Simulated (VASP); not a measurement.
# RbCl (Fm-3m) in VASP: further runs

Aim: see how the results for RbCl move with the level of theory and the settings. Levels: PBEsol, LDA. Tasks: single point.

Program: VASP 6.6.1. These are calculated values, not measurements. Logs are shortened: lines on timing, memory, paths and dates and some standing lists are left out, and cuts for length are marked.

## Step 1: The cell of the first run

The structure is cubic, space group Fm-3m (No. 225). The conventional cell has a = 6.676 Å, b = 6.676 Å, c = 6.676 Å, α = 90.00°, β = 90.00°, γ = 90.00°. Within 4.4 Å of Rb (site symmetry m-3m) lie 6 Cl at 3.34 Å. Within 4.4 Å of Cl (site symmetry m-3m) lie 6 Rb at 3.34 Å.

## Step 2: Single point, PBEsol (volume scaled by 1.06)

Contents of INCAR:

```
ALGO = Normal
EDIFF = 1E-6
ENCUT = 500
GGA = PS
GGA_COMPAT = False
ISIF = 2
ISMEAR = -1
LASPH = True
LCHARG = False
LREAL = False
LWAVE = False
NBANDS = 15
NELM = 120
PREC = Accurate
SIGMA = 0.05
```

Contents of KPOINTS:

```
k-points
0
Gamma
  7 7 7
```

Contents of POSCAR:

```
RbCl
1.0
    0.0000000000      3.3382123806      3.3382123806
    3.3382123806      0.0000000000      3.3382123806
    3.3382123806      3.3382123806      0.0000000000
Rb Cl
1 1
Direct
    0.0000000000      0.0000000000      0.0000000000
    0.5000000000      0.5000000000      0.5000000000
```

Potentials or basis: VASP PAW PBE potentials, release 64 (Rb_sv, Cl).

Command:

```console
cat potpaw_PBE.64/Rb_sv/POTCAR potpaw_PBE.64/Cl/POTCAR > POTCAR
mpirun -np 1 vasp_std > vasp.out
```

OUTCAR:

```text
EDIFF = 1E-6
   ENCUT = 500
   GGA = PS
   ISIF = 2
   ISMEAR = -1
   LASPH = True
   LREAL = False
   NELM = 120
   PREC = Accurate

 ion  position               nearest neighbor table
   1  0.000  0.000  0.000-   2 3.34   2 3.34   2 3.34   2 3.34   2 3.34   2 3.34
   2  0.500  0.500  0.500-   1 3.34   1 3.34   1 3.34   1 3.34   1 3.34   1 3.34

  LATTYP: Found a face centered cubic cell.
 ALAT       =     6.6764247612

  Lattice vectors:

 A1 = (   0.0000000000,   3.3382123806,   3.3382123806)
 A2 = (   3.3382123806,   0.0000000000,   3.3382123806)
 A3 = (   3.3382123806,   3.3382123806,   0.0000000000)

Analysis of symmetry for initial positions (statically):
=====================================================================
 Subroutine PRICEL returns:
 Original cell was already a primitive cell.

 Routine SETGRP: Setting up the symmetry group for a
 face centered cubic supercell.

 Subroutine GETGRP returns: Found 48 space group operations
 (whereof 48 operations were pure point group operations)
 out of a pool of 48 trial point group operations.

The static configuration has the point symmetry O_h .

Analysis of symmetry for dynamics (positions and initial velocities):
=====================================================================
 Subroutine PRICEL returns:
 Original cell was already a primitive cell.

 Routine SETGRP: Setting up the symmetry group for a
 face centered cubic supercell.

 Subroutine GETGRP returns: Found 48 space group operations
 (whereof 48 operations were pure point group operations)
 out of a pool of 48 trial point group operations.

The dynamic configuration has the point symmetry O_h .

 Subroutine INISYM returns: Found 48 space group operations
 (whereof 48 operations are pure point group operations),
 and found     1 'primitive' translations

----------------------------------------------------------------------------------------

                                     Primitive cell

  volume of cell :      74.3998

  direct lattice vectors                    reciprocal lattice vectors
     0.000000000  3.338212381  3.338212381    -0.149780764  0.149780764  0.149780764
     3.338212381  0.000000000  3.338212381     0.149780764 -0.149780764  0.149780764
     3.338212381  3.338212381  0.000000000     0.149780764  0.149780764 -0.149780764

  length of vectors
     4.720945223  4.720945223  4.720945223     0.259427893  0.259427893  0.259427893

  position of ions in fractional coordinates (direct lattice)
     0.000000000  0.000000000  0.000000000
     0.500000000  0.500000000  0.500000000

  ion indices of the primitive-cell ions
   primitive index   ion index
                 1           1
                 2           2

----------------------------------------------------------------------------------------

 KPOINTS: k-points

Automatic generation of k-mesh.
 Grid dimensions read from file:
 generate k-points for:    7    7    7

 Generating k-lattice:

  Cartesian coordinates                     Fractional coordinates (reciprocal lattice)
    -0.021397252  0.021397252  0.021397252     0.142857143  0.000000000  0.000000000
     0.021397252 -0.021397252  0.021397252     0.000000000  0.142857143  0.000000000
     0.021397252  0.021397252 -0.021397252     0.000000000  0.000000000  0.142857143

  Length of vectors
     0.037061128  0.037061128  0.037061128

  Shift w.r.t. Gamma in fractional coordinates (k-lattice)
     0.000000000  0.000000000  0.000000000

 Subroutine IBZKPT returns following result:
 ===========================================

 Found     20 irreducible k-points:

 Following reciprocal coordinates:
            Coordinates               Weight
  0.000000  0.000000  0.000000      1.000000
  0.142857  0.000000  0.000000      8.000000
  0.285714  0.000000  0.000000      8.000000
  0.428571  0.000000  0.000000      8.000000
  0.142857  0.142857  0.000000      6.000000
  0.285714  0.142857  0.000000     24.000000
[... 12 lines left out ...]
 -0.428571  0.428571  0.142857     24.000000
 -0.285714  0.428571  0.142857     24.000000
   k-points           NKPTS =     20   k-points in BZ     NKDIM =     20   number of bands    NBANDS=     15
   number of dos      NEDOS =    301   number of ions     NIONS =      2
   total plane-waves  NPLWV =  46656
   dimension x,y,z NGX =    36 NGY =   36 NGZ =   36
   dimension x,y,z NGXF=    72 NGYF=   72 NGZF=   72
   ions per type =               1   1
   NGX,Y,Z   is equivalent  to a cutoff of  12.68, 12.68, 12.68 a.u.
   NGXF,Y,Z  is equivalent  to a cutoff of  25.35, 25.35, 25.35 a.u.
 SYSTEM =  unknown system
   PREC   = accura    normal or accurate (medium, high low for compatibility)
   ISTART =      0    job   : 0-new  1-cont  2-samecut
   ICHARG =      2    charge: 1-file 2-atom 10-const
   ISPIN  =      1    spin polarized calculation?
   LNONCOLLINEAR =      F non collinear calculations
   LSORBIT =      F    spin-orbit coupling
   LASPH  =      T    aspherical Exc in radial PAW
   ENCUT  =  500.0 eV  36.75 Ry    6.06 a.u.   8.61  8.61  8.61*2*pi/ulx,y,z
   NELM   =    120;   NELMIN=  2; NELMDL= -5     # of ELM steps
   EDIFF  = 0.1E-05   stopping-criterion for ELM
   LREAL  =      F    real-space projection
   EDIFFG = 0.1E-04   stopping-criterion for IOM
   NSW    =      0    number of steps for IOM
   IBRION =     -1    ionic relax: 0-MD 1-quasi-New 2-CG
   NFREE  =      0    steps in history (QN), initial steepest desc. (CG)
   ISIF   =      2    stress and relaxation
   ISYM   =      2    0-nonsym 1-usesym 2-fastsym
   POTIM  = 0.5000    time-step for ionic-motion
   TEBEG  =    0.0;   TEEND  =   0.0 temperature during run
   PSTRESS=    0.0 pullay stress
   NELECT =      16.0000    total number of electrons
   NUPDOWN=      -1.0000    fix difference up-down
   EMIN   =  10.00;   EMAX   =-10.00  energy-range for DOS
   EFERMI =   0.00;   METHOD = LEGACY
   ISMEAR =    -1;   SIGMA  =   0.05  broadening in eV -4-tet -1-fermi 0-gaus
   EFERMI_NEDOS =   21; number of points for ismear=-14 and -15
   IALGO  =     38    algorithm
   IMIX   =      4    mixing-type and parameters
     AMIX     =   0.40;   BMIX     =  1.00
     AMIX_MAG =   1.60;   BMIX_MAG =  1.00
  volume/ion in A,a.u.               =      37.20       251.04
  Fermi-wavevector in a.u.,A,eV,Ry     =   0.980824  1.853488 13.089005  0.962015
  Thomas-Fermi vector in A             =   2.111783
   LORBIT       =      0    0 simple, 1 ext, 2 COOP (PROOUT), +10 PAW based schemes
   GGA     = PS    functional components
   LHFCALC =     F    Hartree Fock is set to
   AEXX    =    0.0000 exact exchange contribution
   IVDW    =     0    specifies the selected vdW correction
   LEPSILON=     F    determine dielectric tensor
   LRPA    =     F    only Hartree local field effects (RPA)
 non-spin polarized calculation
  energy-cutoff  :      500.00
  volume of cell :       74.40
 maximum number of plane-waves:      1917
   NGX = 17   NGY = 17   NGZ = 17

 number of electron      16.0000001 magnetization

 Free energy of the ion-electron system (eV)
  ---------------------------------------------------
  ext. energy  EPLUGINS =         0.00000000
  ---------------------------------------------------
  free energy    TOTEN  =        -6.88334135 eV

  energy without entropy =       -6.88334135  energy(sigma->0) =       -6.88334135

 E-fermi :  -0.9184     XC(G=0):  -7.3422

 val. band max:       -2.1032341713   @ k =   0.0000   0.0000   0.0000
 cond. band min:       2.6193083720   @ k =   0.0000   0.0000   0.0000
 fundamental gap:      4.7225425433
 Fermi energy:        -0.9183925359

 k-point     1 :       0.0000    0.0000    0.0000
  band No.  band energies     occupation
      1     -26.0849      2.00000
      2     -14.0339      2.00000
      3     -10.1441      2.00000
      4     -10.1441      2.00000
      5     -10.1441      2.00000
      6      -2.1032      2.00000
      7      -2.1032      2.00000
      8      -2.1032      2.00000
      9       2.6193      0.00000
     10       5.7795      0.00000
     11       5.7795      0.00000
     12       5.7795      0.00000
     13       6.7273      0.00000
     14       6.7273      0.00000
     15       9.6889      0.00000

 k-point     2 :       0.1429    0.0000    0.0000
  band No.  band energies     occupation
      1     -26.0825      2.00000
      2     -14.0436      2.00000
      3     -10.1464      2.00000
      4     -10.1464      2.00000
      5     -10.1408      2.00000
      6      -2.2919      2.00000
      7      -2.1653      2.00000
      8      -2.1653      2.00000
      9       3.0710      0.00000
     10       5.6243      0.00000
     11       6.0246      0.00000
     12       6.0246      0.00000
     13       7.0107      0.00000
     14       7.0107      0.00000
     15      10.4760      0.00000

 k-point     3 :       0.2857    0.0000    0.0000
  band No.  band energies     occupation
      1     -26.0770      2.00000
      2     -14.0651      2.00000
      3     -10.1514      2.00000
      4     -10.1514      2.00000
      5     -10.1334      2.00000
      6      -2.6505      2.00000
      7      -2.2988      2.00000
      8      -2.2988      2.00000
      9       4.1383      0.00000
     10       5.5138      0.00000
     11       6.7192      0.00000
     12       6.7192      0.00000
     13       7.7654      0.00000
     14       7.7654      0.00000
     15      10.8827      0.00000
[... 271 lines left out ...]
 k-point    19 :      -0.4286    0.4286    0.1429
  band No.  band energies     occupation
      1     -26.0688      2.00000
      2     -14.0129      2.00000
      3     -10.3163      2.00000
      4     -10.2533      2.00000
      5     -10.1714      2.00000
      6      -2.4925      2.00000
      7      -2.3639      2.00000
      8      -2.2660      2.00000
      9       4.5630      0.00000
     10       5.7623      0.00000
     11       6.8922      0.00000
     12       7.7883      0.00000
     13       8.2779      0.00000
     14       9.0799      0.00000
     15       9.5744      0.00000

 k-point    20 :      -0.2857    0.4286    0.1429
  band No.  band energies     occupation
      1     -26.0684      2.00000
      2     -14.0213      2.00000
      3     -10.3101      2.00000
      4     -10.2633      2.00000
      5     -10.1433      2.00000
      6      -2.5445      2.00000
      7      -2.3661      2.00000
      8      -2.3419      2.00000
      9       5.1189      0.00000
     10       5.7596      0.00000
     11       6.9048      0.00000
     12       7.1139      0.00000
     13       8.9300      0.00000
     14       8.9924      0.00000
     15       9.9896      0.00000

------------------------ aborting loop because EDIFF is reached ----------------------------------------

  FORCE on cell =-STRESS in cart. coord.  units (eV):
  Direction    XX          YY          ZZ          XY          YZ          ZX
  --------------------------------------------------------------------------------------
  -------------------------------------------------------------------------------------
  Total       -0.3949894     -0.3949894     -0.3949894     -0.0000000     -0.0000000     -0.0000000
  in kB       -8.5059761     -8.5059761     -8.5059761     -0.0000000     -0.0000000     -0.0000000
  external PRESSURE =      -8.5059761 kB  Pullay stress =       0.0000000 kB

 VOLUME and BASIS-vectors are now :
 -----------------------------------------------------------------------------
  energy-cutoff  :      500.00
  volume of cell :       74.40
      direct lattice vectors                 reciprocal lattice vectors
     0.000000000  3.338212381  3.338212381    -0.149780764  0.149780764  0.149780764
     3.338212381  0.000000000  3.338212381     0.149780764 -0.149780764  0.149780764
     3.338212381  3.338212381  0.000000000     0.149780764  0.149780764 -0.149780764

 POSITION                                       TOTAL-FORCE (eV/Angst)
 -----------------------------------------------------------------------------------
      0.00000      0.00000      0.00000        -0.000000     -0.000000      0.000000
      3.33821      3.33821      3.33821         0.000000      0.000000     -0.000000
 -----------------------------------------------------------------------------------
    total drift:                                0.000000      0.000000      0.000000

  FREE ENERGIE OF THE ION-ELECTRON SYSTEM (eV)
  ---------------------------------------------------
  free  energy   TOTEN  =        -6.8833413540 eV

  energy  without entropy=       -6.8833413540  energy(sigma->0) =       -6.88334135
```

Run time: 14 s. Hardware: 1 thread of AMD EPYC 9R45 (Zen 5), shared host; peak memory 0.17 GiB.

Results:

```
Free energy            : -6.8833 eV
Pressure               : -0.9 GPa
Band gap on the k mesh : 4.72 eV, direct
```

Caveat: the cell differs from its parent crystal (volume scaled by 1.06); the PAW data sets were made with another functional, which shifts forces and pressure a little.

## Step 3: Single point, LDA

This run uses another cell than the first one, of 35.09 Å³/atom, 0.943 times its volume.

Contents of INCAR:

```
  PREC = Accurate
  ENCUT = 500
  EDIFF = 1E-6
  ISMEAR = -1
  SIGMA = 0.05
  LREAL = F
  LASPH = T
  NELM = 120
  ALGO = Normal
  ISIF = 2
  LWAVE = F
  LCHARG = F
  NBANDS = 15
  GGA_COMPAT = F
```

Contents of KPOINTS:

```
Automatic mesh
0
Gamma
  7 7 7
```

Contents of POSCAR:

```
RbCl
1.0
    0.0000000000      3.2740000000      3.2740000000
    3.2740000000      0.0000000000      3.2740000000
    3.2740000000      3.2740000000      0.0000000000
Rb Cl
1 1
Direct
    0.0000000000      0.0000000000      0.0000000000
    0.5000000000      0.5000000000      0.5000000000
```

Potentials or basis: VASP PAW LDA potentials, release 64 (Rb_sv, Cl).

Command:

```console
cat potpaw_LDA.64/Rb_sv/POTCAR potpaw_LDA.64/Cl/POTCAR > POTCAR
mpirun -np 1 vasp_std > vasp.out
```

OUTCAR:

```text
PREC = Accurate
   ENCUT = 500
   EDIFF = 1E-6
   ISMEAR = -1
   LREAL = F
   LASPH = T
   NELM = 120
   ISIF = 2

 ion  position               nearest neighbor table
   1  0.000  0.000  0.000-   2 3.27   2 3.27   2 3.27   2 3.27   2 3.27   2 3.27
   2  0.500  0.500  0.500-   1 3.27   1 3.27   1 3.27   1 3.27   1 3.27   1 3.27

  LATTYP: Found a face centered cubic cell.
 ALAT       =     6.5480000000

  Lattice vectors:

[... 539 lines left out ...]

------------------------ aborting loop because EDIFF is reached ----------------------------------------

  FORCE on cell =-STRESS in cart. coord.  units (eV):
  Direction    XX          YY          ZZ          XY          YZ          ZX
  --------------------------------------------------------------------------------------
  -------------------------------------------------------------------------------------
  Total       -0.6105068     -0.6105068     -0.6105068      0.0000000     -0.0000000      0.0000000
  in kB      -13.9359005    -13.9359005    -13.9359005      0.0000000     -0.0000000      0.0000000
  external PRESSURE =     -13.9359005 kB  Pullay stress =       0.0000000 kB

 VOLUME and BASIS-vectors are now :
 -----------------------------------------------------------------------------
  energy-cutoff  :      500.00
  volume of cell :       70.19
      direct lattice vectors                 reciprocal lattice vectors
     0.000000000  3.274000000  3.274000000    -0.152718387  0.152718387  0.152718387
     3.274000000  0.000000000  3.274000000     0.152718387 -0.152718387  0.152718387
     3.274000000  3.274000000  0.000000000     0.152718387  0.152718387 -0.152718387

 POSITION                                       TOTAL-FORCE (eV/Angst)
 -----------------------------------------------------------------------------------
      0.00000      0.00000      0.00000         0.000000     -0.000000      0.000000
      3.27400      3.27400      3.27400        -0.000000      0.000000     -0.000000
 -----------------------------------------------------------------------------------
    total drift:                                0.000000      0.000000      0.000000

  FREE ENERGIE OF THE ION-ELECTRON SYSTEM (eV)
  ---------------------------------------------------
  free  energy   TOTEN  =        -7.2441336912 eV

  energy  without entropy=       -7.2441336911  energy(sigma->0) =       -7.24413369
```

stdout:

```text
POSCAR found type information on POSCAR RbCl
 POSCAR found :  2 types and       2 ions
 scaLAPACK will be used
 LDA part: xc-table for (Slater(with rela. corr.)+CA(PZ))
 , standard interpolation
 POSCAR, INCAR and KPOINTS ok, starting setup
 FFT: planning ... GRIDC
 FFT: planning ... GRID_SOFT
 FFT: planning ... GRID
 WAVECAR not read
 entering main loop
```

Run time: 26 s. Hardware: 1 thread of Intel Xeon 8259CL, shared host; peak memory 0.18 GiB.

What came out:

| Quantity | Value |
| --- | --- |
| Free energy | -7.2441 eV |
| Pressure | -1.4 GPa |
| Band gap on the k mesh | 4.60 eV, direct |

A k mesh can miss the band edges. As with any semilocal functional, this LDA gap is likely too small.
